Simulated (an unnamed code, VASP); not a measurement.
# In3Sb in VASP and in the unnamed code

```xyz
4
Lattice="5.5820 0.0000 0.0000 -2.7910 4.8342 0.0000 0.0000 0.0000 5.6768" Properties=species:S:1:pos:R:3 pbc="T T T"
In    0.0000    3.2228    0.0000
In    2.7910    1.6114    0.0000
In    0.0000    0.0000    0.0000
Sb    0.0000    0.0000    2.8384
```

Alike in both runs: functional PBE; k mesh 12 × 12 × 8; occupations gaussian, width 0.1 eV; no spin polarisation.

The unnamed code relaxed the structure, and its values are those at the end. VASP's run is a single point on that final structure, the one shown.

```csv
,VASP,unnamed code
version,VASP 6.6.1,unnamed code
potentials or method,"VASP PAW PBE potentials, release 64 (In_d, Sb), cutoff 520 eV","scalar-relativistic, plane waves, PAW"
valence electrons in the cell,44,54
```

```csv
,VASP,unnamed code,unnamed code less VASP
gap on the k mesh at the Fermi level (eV),none,none,-
pressure (GPa),0.0,0.0,+0.05
```

A gap of «none» marks a metal or a gap that the smearing closes. VASP's potentials hold 44 valence electrons a cell and the unnamed code's 54, so a difference there can come from the potentials and not from the codes.

Neither program's run includes spin-orbit coupling.

How long it took:

|  | VASP | unnamed code |
| --- | --- | --- |
| wall time | not given | 170 s |
| run on | 1 core | 1 thread |
| processor | Intel Xeon 8259CL | Intel Xeon Platinum 8259CL (Skylake/Cascade Lake) |
| launch command | `mpirun -np 1 vasp_std > vasp.out` | `dft run input.yaml --threads 1 --pin off --max-ram 2560MiB --backend cpu --events-out ev --progress --plain --runs-dir out` |

Each time is that of a single run on a shared host, so it is rough. The unnamed code's time covers its whole relaxation, of 4 steps. The unnamed code was a development build.
